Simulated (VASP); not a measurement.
# Al3Pt in VASP: notebook

Al3Pt is run at these levels: PBE; tasks: single point.

Everything below comes from runs of VASP 6.6.1. Logs are shortened: lines on timing, memory, paths and dates and some standing lists are left out, and cuts for length are marked.

## 1. The cell of the first run

The cell holds a slab with vacuum, 8 atoms: a = 4.205 Å, b = 4.205 Å, c = 23.583 Å, α = 90.00°, β = 90.00°, γ = 120.00°.

## 2. Single point, PBE

Contents of INCAR:

```
PREC     = Accurate       # precision mode
ENCUT    = 400            # plane-wave cutoff, eV
EDIFF    = 1E-6           # SCF threshold, eV
ISMEAR   = 0              # smearing method
SIGMA    = 0.1            # smearing width, eV
LREAL    = F              # projectors in reciprocal space
LASPH    = T              # aspherical terms in the spheres
NELM     = 120            # most SCF steps
ALGO     = Normal         # electronic algorithm
ISIF     = 2              # what is computed and relaxed
LWAVE    = F              # write WAVECAR
LCHARG   = T              # write CHGCAR
LDIPOL   = T            
IDIPOL   = 3            
DIPOL    = 0.5 0.5 0.500
GGA      = PE             # functional
LELF     = T              # ELF
LVHAR    = T            
LVACPOTAV= T            
EFIELD   = -1.5         
NBANDS   = 29             # bands
GGA_COMPAT= F            
NELMDL   = -8
```

Contents of KPOINTS:

```
regular mesh
0
Gamma
  9 9 1
```

Contents of POSCAR:

```
Al3Pt
1.0
    4.2047455724      0.0000000000      0.0000000000
   -2.1023727862      3.6414164821      0.0000000000
    0.0000000000      0.0000000000     23.5829009588
Al Pt
6 2
Direct
    0.6666666667      0.3333333333      0.3180270321
    0.0000000000      0.0000000000      0.3908162193
    0.3333333333      0.6666666667      0.4636054064
    0.6666666667      0.3333333333      0.5363945936
    0.0000000000      0.0000000000      0.6091837807
    0.3333333333      0.6666666667      0.6819729679
    0.6666666667      0.3333333333      0.4272108128
    0.3333333333      0.6666666667      0.5727891872
```

Potentials or basis: VASP PAW PBE potentials, release 64 (Al, Pt).

On the command line:

```bash
> cat potpaw_PBE.64/Al/POTCAR potpaw_PBE.64/Pt/POTCAR > POTCAR
> mpirun -np 1 vasp_std > vasp.out
```

OUTCAR:

```text
PREC = Accurate
   ENCUT = 400
   EDIFF = 1E-6
   ISMEAR = 0
   LREAL = F
   LASPH = T
   NELM = 120
   ISIF = 2
   GGA = PE
   NELMDL = -8

 ion  position               nearest neighbor table
   1  0.667  0.333  0.318-   7 2.57   2 2.97   2 2.97   2 2.97
   2  0.000  0.000  0.391-   7 2.57   7 2.57   7 2.57   3 2.97   3 2.97   3 2.97   1 2.97   1 2.97
                             1 2.97
   3  0.333  0.667  0.464-   7 2.57   7 2.57   7 2.57   8 2.57   2 2.97   2 2.97   2 2.97   4 2.97
                             4 2.97   4 2.97
   4  0.667  0.333  0.536-   8 2.57   8 2.57   8 2.57   7 2.57   5 2.97   5 2.97   5 2.97   3 2.97
                             3 2.97   3 2.97
   5  0.000  0.000  0.609-   8 2.57   8 2.57   8 2.57   4 2.97   4 2.97   4 2.97   6 2.97   6 2.97
                             6 2.97
   6  0.333  0.667  0.682-   8 2.57   5 2.97   5 2.97   5 2.97
   7  0.667  0.333  0.427-   1 2.57   2 2.57   2 2.57   2 2.57   3 2.57   3 2.57   3 2.57   4 2.57

   8  0.333  0.667  0.573-   6 2.57   5 2.57   5 2.57   5 2.57   4 2.57   4 2.57   4 2.57   3 2.57

  LATTYP: Found a hexagonal cell.
 ALAT       =     4.2047455724
 C/A-ratio  =     5.6086392274

  Lattice vectors:

 A1 = (   4.2047455724,   0.0000000000,   0.0000000000)
 A2 = (  -2.1023727862,   3.6414164821,   0.0000000000)
 A3 = (   0.0000000000,   0.0000000000,  23.5829009588)

Analysis of symmetry for initial positions (statically):
=====================================================================
 Subroutine PRICEL returns:
 Original cell was already a primitive cell.

 Routine SETGRP: Setting up the symmetry group for a
 hexagonal supercell.

 Subroutine GETGRP returns: Found 12 space group operations
 (whereof 12 operations were pure point group operations)
 out of a pool of 24 trial point group operations.

The static configuration has the point symmetry D_3d.

Analysis of symmetry for dynamics (positions and initial velocities):
=====================================================================
 An external electric field (EFIELD) may reduce the allowed symmetry operations
 Subroutine PRICEL returns:
 Original cell was already a primitive cell.

 Routine SETGRP: Setting up the symmetry group for a
 hexagonal supercell.

 Subroutine GETGRP returns: Found  6 space group operations
 (whereof  6 operations were pure point group operations)
 out of a pool of 24 trial point group operations.

The dynamic configuration has the point symmetry C_3v.

 Subroutine INISYM returns: Found  6 space group operations
 (whereof  6 operations are pure point group operations),
 and found     1 'primitive' translations

----------------------------------------------------------------------------------------

                                     Primitive cell

  volume of cell :     361.0832

  direct lattice vectors                    reciprocal lattice vectors
     4.204745572  0.000000000  0.000000000     0.237826518  0.137309204  0.000000000
    -2.102372786  3.641416482  0.000000000     0.000000000  0.274618409  0.000000000
     0.000000000  0.000000000 23.582900959     0.000000000  0.000000000  0.042403604

  length of vectors
     4.204745572  4.204745572 23.582900959     0.274618409  0.274618409  0.042403604

  position of ions in fractional coordinates (direct lattice)
     0.666666667  0.333333333  0.318027032
     0.000000000  0.000000000  0.390816219
     0.333333333  0.666666667  0.463605406
     0.666666667  0.333333333  0.536394594
     0.000000000  0.000000000  0.609183781
     0.333333333  0.666666667  0.681972968
     0.666666667  0.333333333  0.427210813
     0.333333333  0.666666667  0.572789187

  ion indices of the primitive-cell ions
   primitive index   ion index
                 1           1
                 2           2
                 3           3
                 4           4
                 5           5
                 6           6
                 7           7
                 8           8

----------------------------------------------------------------------------------------

 KPOINTS: regular mesh

Automatic generation of k-mesh.
 Grid dimensions read from file:
 generate k-points for:    9    9    1

 Generating k-lattice:

  Cartesian coordinates                     Fractional coordinates (reciprocal lattice)
     0.026425169  0.015256578  0.000000000     0.111111111 -0.000000000  0.000000000
     0.000000000  0.030513157  0.000000000     0.000000000  0.111111111  0.000000000
     0.000000000  0.000000000  0.042403604     0.000000000  0.000000000  1.000000000

  Length of vectors
     0.030513157  0.030513157  0.042403604

  Shift w.r.t. Gamma in fractional coordinates (k-lattice)
     0.000000000  0.000000000  0.000000000

 Subroutine IBZKPT returns following result:
 ===========================================

 Found     12 irreducible k-points:

 Following reciprocal coordinates:
            Coordinates               Weight
  0.000000  0.000000  0.000000      1.000000
  0.111111  0.000000  0.000000      6.000000
  0.222222  0.000000  0.000000      6.000000
  0.333333 -0.000000  0.000000      6.000000
  0.444444  0.000000  0.000000      6.000000
  0.111111  0.111111  0.000000      6.000000
  0.222222  0.111111  0.000000     12.000000
  0.333333  0.111111  0.000000     12.000000
  0.444444  0.111111  0.000000      6.000000
  0.222222  0.222222  0.000000      6.000000
  0.333333  0.222222  0.000000     12.000000
  0.333333  0.333333  0.000000      2.000000
   k-points           NKPTS =     12   k-points in BZ     NKDIM =     12   number of bands    NBANDS=     29
   number of dos      NEDOS =    301   number of ions     NIONS =      8
   total plane-waves  NPLWV = 125440
   dimension x,y,z NGX =    28 NGY =   28 NGZ =  160
   dimension x,y,z NGXF=    56 NGYF=   56 NGZF=  320
   ions per type =               6   2
   NGX,Y,Z   is equivalent  to a cutoff of  11.07, 11.07, 11.28 a.u.
   NGXF,Y,Z  is equivalent  to a cutoff of  22.14, 22.14, 22.56 a.u.
 SYSTEM =  unknown system
   PREC   = accura    normal or accurate (medium, high low for compatibility)
   ISTART =      0    job   : 0-new  1-cont  2-samecut
   ICHARG =      2    charge: 1-file 2-atom 10-const
   ISPIN  =      1    spin polarized calculation?
   LNONCOLLINEAR =      F non collinear calculations
   LSORBIT =      F    spin-orbit coupling
   LASPH  =      T    aspherical Exc in radial PAW
   ENCUT  =  400.0 eV  29.40 Ry    5.42 a.u.   6.86  6.86 38.46*2*pi/ulx,y,z
   NELM   =    120;   NELMIN=  2; NELMDL= -8     # of ELM steps
   EDIFF  = 0.1E-05   stopping-criterion for ELM
   LREAL  =      F    real-space projection
   EDIFFG = 0.1E-04   stopping-criterion for IOM
   NSW    =      0    number of steps for IOM
   IBRION =     -1    ionic relax: 0-MD 1-quasi-New 2-CG
   NFREE  =      0    steps in history (QN), initial steepest desc. (CG)
   ISIF   =      2    stress and relaxation
   ISYM   =      2    0-nonsym 1-usesym 2-fastsym
   POTIM  = 0.5000    time-step for ionic-motion
   TEBEG  =    0.0;   TEEND  =   0.0 temperature during run
   PSTRESS=    0.0 pullay stress
   NELECT =      38.0000    total number of electrons
   NUPDOWN=      -1.0000    fix difference up-down
   EMIN   =  10.00;   EMAX   =-10.00  energy-range for DOS
   EFERMI =   0.00;   METHOD = LEGACY
   ISMEAR =     0;   SIGMA  =   0.10  broadening in eV -4-tet -1-fermi 0-gaus
   EFERMI_NEDOS =   21; number of points for ismear=-14 and -15
   IALGO  =     38    algorithm
   IMIX   =      4    mixing-type and parameters
     AMIX     =   0.40;   BMIX     =  1.00
     AMIX_MAG =   1.60;   BMIX_MAG =  1.00
  volume/ion in A,a.u.               =      45.14       304.59
  Fermi-wavevector in a.u.,A,eV,Ry     =   0.772918  1.460604  8.128157  0.597403
  Thomas-Fermi vector in A             =   1.874652
   LORBIT       =      0    0 simple, 1 ext, 2 COOP (PROOUT), +10 PAW based schemes
   GGA     = PE    functional components
   LHFCALC =     F    Hartree Fock is set to
   AEXX    =    0.0000 exact exchange contribution
   IVDW    =     0    specifies the selected vdW correction
   LEPSILON=     F    determine dielectric tensor
   LRPA    =     F    only Hartree local field effects (RPA)
 non-spin polarized calculation
 Gauss-broadening in eV      SIGMA  =   0.10
  energy-cutoff  :      400.00
  volume of cell :      361.08
 maximum number of plane-waves:      6615
 NGX is ok and might be reduce to    28
   NGX = 13   NGY = 13   NGZ = 77

 dipolmoment           0.000000      0.000000    -12.431275 electrons x Angstroem

 number of electron      38.0000000 magnetization

 dipolmoment           0.000000      0.000000     -1.682920 electrons x Angstroem

 Free energy of the ion-electron system (eV)
  ---------------------------------------------------
  ext. energy  EPLUGINS =         0.00000000
  ---------------------------------------------------
  free energy    TOTEN  =       -37.73442241 eV

  energy without entropy =      -37.69990356  energy(sigma->0) =      -37.71716298

 E-fermi :  -0.1116     XC(G=0):  -5.3312

 val. band max:       -0.1250090662   @ k =   0.0000   0.0000   0.0000
 cond. band min:      -0.1115706370   @ k =   0.2222   0.1111   0.0000
 fundamental gap:      0.0134384292
 Fermi energy:        -0.1115919894

 k-point     1 :       0.0000    0.0000    0.0000
  band No.  band energies     occupation
      1      -9.9551      2.00000
      2      -8.9264      2.00000
      3      -6.4819      2.00000
      4      -6.1092      2.00000
      5      -5.4840      2.00000
      6      -5.0653      2.00000
[... 21 lines left out ...]
     28       4.6738      0.00000
     29       4.7636      0.00000

 k-point     2 :       0.1111    0.0000    0.0000
  band No.  band energies     occupation
      1      -9.8064      2.00000
      2      -8.7750      2.00000
      3      -6.4140      2.00000
      4      -6.0530      2.00000
      5      -5.4756      2.00000
      6      -5.1298      2.00000
[... 312 lines left out ...]
 k-point    12 :       0.3333    0.3333    0.0000
  band No.  band energies     occupation
      1      -6.8706      2.00000
      2      -6.8572      2.00000
      3      -6.1134      2.00000
      4      -5.9873      2.00000
      5      -5.4815      2.00000
      6      -5.4661      2.00000
[... 21 lines left out ...]
     28       3.5830      0.00000
     29       4.4517      0.00000

------------------------ aborting loop because EDIFF is reached ----------------------------------------

  FORCE on cell =-STRESS in cart. coord.  units (eV):
  Direction    XX          YY          ZZ          XY          YZ          ZX
  --------------------------------------------------------------------------------------
  -------------------------------------------------------------------------------------
  Total       -1.8687241     -1.8687241     -3.0392737      0.0000000      0.0000000      0.0000000
  in kB       -8.2917934     -8.2917934    -13.4856873      0.0000000      0.0000000      0.0000000
  external PRESSURE =     -10.0230914 kB  Pullay stress =       0.0000000 kB

 VOLUME and BASIS-vectors are now :
 -----------------------------------------------------------------------------
  energy-cutoff  :      400.00
  volume of cell :      361.08
      direct lattice vectors                 reciprocal lattice vectors
     4.204745572  0.000000000  0.000000000     0.237826518  0.137309204  0.000000000
    -2.102372786  3.641416482  0.000000000     0.000000000  0.274618409  0.000000000
     0.000000000  0.000000000 23.582900959     0.000000000  0.000000000  0.042403604

 POSITION                                       TOTAL-FORCE (eV/Angst)
 -----------------------------------------------------------------------------------
      2.10237      1.21381      7.50000         0.000000     -0.000000      0.300132
      0.00000      0.00000      9.21658        -0.000000     -0.000000     -0.079765
     -0.00000      2.42761     10.93316         0.000000     -0.000000     -0.168981
      2.10237      1.21381     12.64974        -0.000000     -0.000000      0.146311
      0.00000      0.00000     14.36632         0.000000      0.000000      0.077055
     -0.00000      2.42761     16.08290         0.000000     -0.000000     -0.290510
      2.10237      1.21381     10.07487        -0.000000     -0.000000      0.039273
     -0.00000      2.42761     13.50803         0.000000     -0.000000     -0.023515
 -----------------------------------------------------------------------------------
    total drift:                               -0.000000     -0.000000      0.056485

  FREE ENERGIE OF THE ION-ELECTRON SYSTEM (eV)
  ---------------------------------------------------
  free  energy   TOTEN  =       -37.7344224052 eV

  energy  without entropy=      -37.6999035573  energy(sigma->0) =      -37.71716298
```

Wall time 12 min (1 thread of Intel Xeon (Emerald Rapids), shared host); peak memory 0.38 GiB.

What came out:

- Free energy: -37.7344 eV
- Largest force: 0.300 eV/Å
- Band gap on the k mesh: zero (bands 19 and 20 overlap by 1.63 eV)

Forces on the atoms (eV/Å):
```
Al   0.000  0.000  0.300
Al   0.000  0.000 -0.080
Al   0.000  0.000 -0.169
Al   0.000  0.000  0.146
Al   0.000  0.000  0.077
Al   0.000  0.000 -0.291
Pt   0.000  0.000  0.039
Pt   0.000  0.000 -0.024
```

Levels at points of the mesh, in eV from the Fermi level:
```
           k point  band 17  band 18  band 19  band 20  band 21  band 22
(0.00, 0.00, 0.00)    -0.01     1.20     1.20     2.23     2.23     2.44
```

Caveat: spin-orbit coupling is left out, which moves the levels of the heavy elements.

(Part 1 of 2 ends here.)

The gap in the log of VASP goes by the Fermi energy; the results here count the filled bands.